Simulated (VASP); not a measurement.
Runs of VASP 6.6.1 on As. The structure is that of space group P4/mmm (No. 123), or close to it. The cells are those of the table. 

```csv
cell,gap on the mesh (eV),pressure (GPa)
"a = 2.568, b = 2.568, c = 2.996 Å, 1 atom",none,0.8
"a = 2.839, b = 2.839, c = 2.452 Å, 1 atom",none,(a)
"a = 2.614, b = 2.614, c = 2.893 Å, 1 atom",none,-1.2
"a = 2.794, b = 2.794, c = 2.532 Å, 1 atom",none,-0.9
```

Alike in all rows: task single point; level LDA; potentials or basis VASP PAW LDA potentials, release 64 (As); no spin polarisation; k mesh 13 × 13 × 13; cutoff (eV) 500; smearing fermi-dirac 0.05 eV.

Fill in the values left out.

(a) 1.2.

Caveats: an odd number of electrons without spin polarisation forces a metal; a magnetic or distorted state may lie lower; the stress differs along the axes, from -14 to 8 GPa (at least some runs); the stress differs along the axes, from -8 to 20 GPa (at least some runs); the stress differs along the axes, from -12 to 4 GPa (at least some runs); the stress differs along the axes, from -7 to 12 GPa (at least some runs).

A k mesh can miss the band edges, and the runs leave out spin-orbit coupling on As.

A gap of «none» marks levels without a gap at the run's occupations.

Time and hardware: 4 timed runs behind this (LDA single point) took 9.1 to 12 s of wall time each, on one MPI rank of AMD EPYC 7R13 (Zen 3). Launch command: `mpirun -np 1 vasp_std > vasp.out`. The hosts were shared with other jobs.
